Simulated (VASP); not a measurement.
# Te (P6_3/mmc) in VASP: single point with PBE

Aim: the single point of Te with PBE.

All numbers are computed with VASP 6.6.1; they aren't measurements. Logs are shortened: lines on timing, memory, paths and dates and some standing lists are left out, and cuts for length are marked.

## (1) The cell of the first run

Symmetry: P6_3/mmc, No. 194, hexagonal system. Conventional cell: a = 4.068 Å, b = 4.068 Å, c = 4.393 Å, α = 90.00°, β = 90.00°, γ = 120.00°. Within 4.2 Å of Te (site symmetry -6m2) lie 12 Te at 3.22 to 4.07 Å.

This isn't the form of Te at room conditions, which is trigonal, of chains.

## (2) Single point, PBE

POSCAR reads:

```
Te
1.0
    4.0675937147      0.0000000000      0.0000000000
   -2.0337968574      3.5226394892      0.0000000000
    0.0000000000      0.0000000000      4.3932959222
Te
2
Direct
    0.3333333333      0.6666666667      0.2500000000
    0.6666666667      0.3333333333      0.7500000000
```

INCAR.step1 reads:

```
PREC = Accurate
ENCUT = 520
EDIFF = 1E-7
ISMEAR = -1
SIGMA = 0.1
LREAL = False
LASPH = True
NELM = 100
ALGO = Normal
ISIF = 2
LWAVE = False
LCHARG = True
GGA = PE
NBANDS = 13
```

KPOINTS.step1 reads:

```
Automatic mesh
0
Gamma
  14 14 8
```

INCAR.step2 reads:

```
PREC = Accurate
ENCUT = 520
EDIFF = 1E-7
ISMEAR = -5
SIGMA = 0.1
LREAL = False
LASPH = True
NELM = 100
ALGO = Normal
ISIF = 2
LWAVE = False
LCHARG = False
GGA = PE
LORBIT = 11
NBANDS = 13
NEDOS = 2001
ICHARG = 11
```

KPOINTS.step2 reads:

```
Automatic mesh
0
Gamma
  21 21 12
```

Potentials or basis: VASP PAW PBE potentials, release 64 (Te).

Command:

```
$ cat potpaw_PBE.64/Te/POTCAR > POTCAR
$ cp INCAR.step1 INCAR
$ cp KPOINTS.step1 KPOINTS
$ mpirun -np 1 vasp_std > vasp.out
$ cp INCAR.step2 INCAR
$ cp KPOINTS.step2 KPOINTS
$ mpirun -np 1 vasp_std > vasp.out
```

OUTCAR:

```text
PREC = Accurate
   ENCUT = 520
   EDIFF = 1E-7
   ISMEAR = -5
   LREAL = False
   LASPH = True
   NELM = 100
   ISIF = 2
   GGA = PE
   LORBIT = 11
   ICHARG = 11

 ion  position               nearest neighbor table
   1  0.333  0.667  0.250-   2 3.22   2 3.22   2 3.22   2 3.22   2 3.22   2 3.22
   2  0.667  0.333  0.750-   1 3.22   1 3.22   1 3.22   1 3.22   1 3.22   1 3.22

  LATTYP: Found a hexagonal cell.
 ALAT       =     4.0675937147
 C/A-ratio  =     1.0800724532

  Lattice vectors:

 A1 = (   4.0675937147,   0.0000000000,   0.0000000000)
 A2 = (  -2.0337968574,   3.5226394892,   0.0000000000)
 A3 = (   0.0000000000,   0.0000000000,   4.3932959222)

Analysis of symmetry for initial positions (statically):
=====================================================================
 Subroutine PRICEL returns:
 Original cell was already a primitive cell.

 Routine SETGRP: Setting up the symmetry group for a
 hexagonal supercell.

 Subroutine GETGRP returns: Found 24 space group operations
 (whereof 12 operations were pure point group operations)
 out of a pool of 24 trial point group operations.

The static configuration has the point symmetry D_3d.
 The point group associated with its full space group is D_6h.

Analysis of symmetry for dynamics (positions and initial velocities):
=====================================================================
 Subroutine PRICEL returns:
 Original cell was already a primitive cell.

 Routine SETGRP: Setting up the symmetry group for a
 hexagonal supercell.

 Subroutine GETGRP returns: Found 24 space group operations
 (whereof 12 operations were pure point group operations)
 out of a pool of 24 trial point group operations.

The dynamic configuration has the point symmetry D_3d.
 The point group associated with its full space group is D_6h.

 Subroutine INISYM returns: Found 24 space group operations
 (whereof 12 operations are pure point group operations),
 and found     1 'primitive' translations

----------------------------------------------------------------------------------------

                                     Primitive cell

  volume of cell :      62.9501

  direct lattice vectors                    reciprocal lattice vectors
     4.067593715  0.000000000  0.000000000     0.245845596  0.141939021  0.000000000
    -2.033796857  3.522639489  0.000000000     0.000000000  0.283878042  0.000000000
     0.000000000  0.000000000  4.393295922     0.000000000  0.000000000  0.227619541

  length of vectors
     4.067593715  4.067593715  4.393295922     0.283878042  0.283878042  0.227619541

  position of ions in fractional coordinates (direct lattice)
     0.333333333  0.666666667  0.250000000
     0.666666667  0.333333333  0.750000000

  ion indices of the primitive-cell ions
   primitive index   ion index
                 1           1
                 2           2

----------------------------------------------------------------------------------------

 KPOINTS: Automatic mesh

Automatic generation of k-mesh.
 Grid dimensions read from file:
 generate k-points for:   21   21   12

 Generating k-lattice:

  Cartesian coordinates                     Fractional coordinates (reciprocal lattice)
     0.011706933  0.006759001  0.000000000     0.047619048  0.000000000  0.000000000
     0.000000000  0.013518002  0.000000000     0.000000000  0.047619048  0.000000000
     0.000000000  0.000000000  0.018968295     0.000000000  0.000000000  0.083333333

  Length of vectors
     0.013518002  0.013518002  0.018968295

  Shift w.r.t. Gamma in fractional coordinates (k-lattice)
     0.000000000  0.000000000  0.000000000

 TETIRR: Found   5376 inequivalent tetrahedra from    31752

 Subroutine IBZKPT returns following result:
 ===========================================

 Found    336 irreducible k-points:

 Following reciprocal coordinates:
            Coordinates               Weight
  0.000000  0.000000  0.000000      1.000000
  0.047619  0.000000  0.000000      6.000000
  0.095238 -0.000000  0.000000      6.000000
  0.142857  0.000000  0.000000      6.000000
  0.190476 -0.000000  0.000000      6.000000
  0.238095 -0.000000  0.000000      6.000000
[... 16 lines left out ...]
  0.142857  0.095238  0.000000     12.000000
  0.190476  0.095238  0.000000     12.000000
 [... further k-points ...]
   k-points           NKPTS =    336   k-points in BZ     NKDIM =    336   number of bands    NBANDS=     13
   number of dos      NEDOS =   2001   number of ions     NIONS =      2
   total plane-waves  NPLWV =  32400
   dimension x,y,z NGX =    30 NGY =   30 NGZ =   36
   dimension x,y,z NGXF=    60 NGYF=   60 NGZF=   72
   ions per type =               2
   NGX,Y,Z   is equivalent  to a cutoff of  12.26, 12.26, 13.62 a.u.
   NGXF,Y,Z  is equivalent  to a cutoff of  24.52, 24.52, 27.25 a.u.
 SYSTEM =  unknown system
   PREC   = accura    normal or accurate (medium, high low for compatibility)
   ISTART =      0    job   : 0-new  1-cont  2-samecut
   ICHARG =     11    charge: 1-file 2-atom 10-const
   ISPIN  =      1    spin polarized calculation?
   LNONCOLLINEAR =      F non collinear calculations
   LSORBIT =      F    spin-orbit coupling
   LASPH  =      T    aspherical Exc in radial PAW
   ENCUT  =  520.0 eV  38.22 Ry    6.18 a.u.   7.56  7.56  8.17*2*pi/ulx,y,z
   NELM   =    100;   NELMIN=  2; NELMDL=  0     # of ELM steps
   EDIFF  = 0.1E-06   stopping-criterion for ELM
   LREAL  =      F    real-space projection
   EDIFFG = 0.1E-05   stopping-criterion for IOM
   NSW    =      0    number of steps for IOM
   IBRION =     -1    ionic relax: 0-MD 1-quasi-New 2-CG
   NFREE  =      0    steps in history (QN), initial steepest desc. (CG)
   ISIF   =      2    stress and relaxation
   ISYM   =      2    0-nonsym 1-usesym 2-fastsym
   POTIM  = 0.5000    time-step for ionic-motion
   TEBEG  =    0.0;   TEEND  =   0.0 temperature during run
   PSTRESS=    0.0 pullay stress
   NELECT =      12.0000    total number of electrons
   NUPDOWN=      -1.0000    fix difference up-down
   EMIN   =  10.00;   EMAX   =-10.00  energy-range for DOS
   EFERMI =   0.00;   METHOD = LEGACY
   ISMEAR =    -5;   SIGMA  =   0.10  broadening in eV -4-tet -1-fermi 0-gaus
   EFERMI_NEDOS =   21; number of points for ismear=-14 and -15
   IALGO  =     38    algorithm
   IMIX   =      4    mixing-type and parameters
     AMIX     =   0.40;   BMIX     =  1.00
     AMIX_MAG =   1.60;   BMIX_MAG =  1.00
  volume/ion in A,a.u.               =      31.48       212.40
  Fermi-wavevector in a.u.,A,eV,Ry     =   0.942186  1.780473 12.078081  0.887714
  Thomas-Fermi vector in A             =   2.069770
   LORBIT       =     11    0 simple, 1 ext, 2 COOP (PROOUT), +10 PAW based schemes
   GGA     = PE    functional components
   LHFCALC =     F    Hartree Fock is set to
   AEXX    =    0.0000 exact exchange contribution
   IVDW    =     0    specifies the selected vdW correction
   LEPSILON=     F    determine dielectric tensor
   LRPA    =     F    only Hartree local field effects (RPA)
 non-spin polarized calculation
 Fermi weights with tetrahedron method with Bloechl corrections
  energy-cutoff  :      520.00
  volume of cell :       62.95
 maximum number of plane-waves:      1720

 number of electron      11.9999998 magnetization

 Free energy of the ion-electron system (eV)
  ---------------------------------------------------
  ext. energy  EPLUGINS =         0.00000000
  ---------------------------------------------------
  free energy    TOTEN  =        -5.92543976 eV

  energy without entropy =       -5.92543976  energy(sigma->0) =       -5.92543976

 E-fermi :   6.7620     XC(G=0):  -9.5099

 val. band max:        6.8095203758   @ k =   0.1905   0.0952   0.0000
 cond. band min:       6.6795340025   @ k =   0.4762   0.0000   0.3333
 fundamental gap:     -0.1299863734
 Fermi energy:         6.7620217355

 k-point     1 :       0.0000    0.0000    0.0000
  band No.  band energies     occupation
      1      -6.8895      2.00000
      2      -1.8956      2.00000
      3       2.3057      2.00000
      4       4.8872      2.00000
      5       4.8872      2.00000
      6       7.6111      0.00000
      7       7.6111      0.00000
      8       9.9140      0.00000
      9      10.0082      0.00000
     10      12.6073      0.00000
     11      14.6210      0.00000
     12      14.6210      0.00000
     13      15.8667      0.00000

 k-point     2 :       0.0476    0.0000    0.0000
  band No.  band energies     occupation
      1      -6.8680      2.00000
      2      -1.9165      2.00000
      3       2.3299      2.00000
      4       4.8020      2.00000
      5       4.8341      2.00000
      6       7.5524      0.00000
      7       7.6687      0.00000
      8       9.9157      0.00000
      9      10.0141      0.00000
     10      12.7167      0.00000
     11      14.4853      0.00000
     12      14.6107      0.00000
     13      15.7987      0.00000

 k-point     3 :       0.0952   -0.0000    0.0000
  band No.  band energies     occupation
      1      -6.8036      2.00000
      2      -1.9806      2.00000
      3       2.4022      2.00000
      4       4.5776      2.00000
      5       4.6919      2.00000
      6       7.3881      0.00000
      7       7.8221      0.00000
      8       9.6561      0.00000
      9      10.2957      0.00000
     10      12.9161      0.00000
     11      14.3051      0.00000
     12      14.5989      0.00000
     13      15.6153      0.00000
[... 305 lines left out ...]
 k-point    23 :       0.1429    0.0952    0.0000
  band No.  band energies     occupation
      1      -6.4887      2.00000
      2      -2.3186      2.00000
      3       2.7568      2.00000
      4       3.9015      2.00000
      5       4.1086      2.00000
      6       7.0239     -0.13376
      7       8.1075      0.00000
      8       8.6323      0.00000
      9      11.2622      0.00000
     10      12.4808      0.00000
     11      14.5373      0.00000
     12      14.8375      0.00000
     13      15.4383      0.00000

 k-point    24 :       0.1905    0.0952    0.0000
  band No.  band energies     occupation
      1      -6.3060      2.00000
      2      -2.5268      2.00000
      3       2.9633      2.00000
      4       3.5534      2.00000
      5       4.0011      2.00000
      6       6.8095      1.22687
      7       8.1539      0.00000
      8       8.2500      0.00000
      9      11.3272      0.00000
     10      12.5119      0.00000
     11      14.1582      0.00000
     12      15.1813      0.00000
     13      16.1465      0.00000

 [... further k-points ...]

------------------------ aborting loop because EDIFF is reached ----------------------------------------

  FORCE on cell =-STRESS in cart. coord.  units (eV):
  Direction    XX          YY          ZZ          XY          YZ          ZX
  --------------------------------------------------------------------------------------
  -------------------------------------------------------------------------------------
  Total       -0.0131059     -0.0131059      0.0146821      0.0000000     -0.0000000     -0.0000000
  in kB       -0.3335656     -0.3335656      0.3736815      0.0000000     -0.0000000     -0.0000000
  external PRESSURE =      -0.0978166 kB  Pullay stress =       0.0000000 kB

 VOLUME and BASIS-vectors are now :
 -----------------------------------------------------------------------------
  energy-cutoff  :      520.00
  volume of cell :       62.95
      direct lattice vectors                 reciprocal lattice vectors
     4.067593715  0.000000000  0.000000000     0.245845596  0.141939021  0.000000000
    -2.033796857  3.522639489  0.000000000     0.000000000  0.283878042  0.000000000
     0.000000000  0.000000000  4.393295922     0.000000000  0.000000000  0.227619541

 POSITION                                       TOTAL-FORCE (eV/Angst)
 -----------------------------------------------------------------------------------
     -0.00000      2.34843      1.09832        -0.000000      0.000000      0.000000
      2.03380      1.17421      3.29497         0.000000     -0.000000      0.000000
 -----------------------------------------------------------------------------------
    total drift:                                0.000000     -0.000000      0.000000

  FREE ENERGIE OF THE ION-ELECTRON SYSTEM (eV)
  ---------------------------------------------------
  free  energy   TOTEN  =        -5.9254397587 eV

  energy  without entropy=       -5.9254397587  energy(sigma->0) =       -5.92543976

 total charge

# of ion       s       p       d       tot
------------------------------------------
    1        1.441   1.765   0.042   3.248
    2        1.441   1.765   0.042   3.248
--------------------------------------------------
tot          2.882   3.530   0.084   6.496
```

Wall time 3.2 min (1 thread of Intel Xeon Platinum 8259CL at 2.50GHz (Skylake/Cascade Lake), shared host); peak memory 0.34 GiB.

What came out:

- Valence electrons inside the program's atomic spheres: Te 3.25

Caveat: spin-orbit coupling is left out, which moves the levels of the heavy elements.
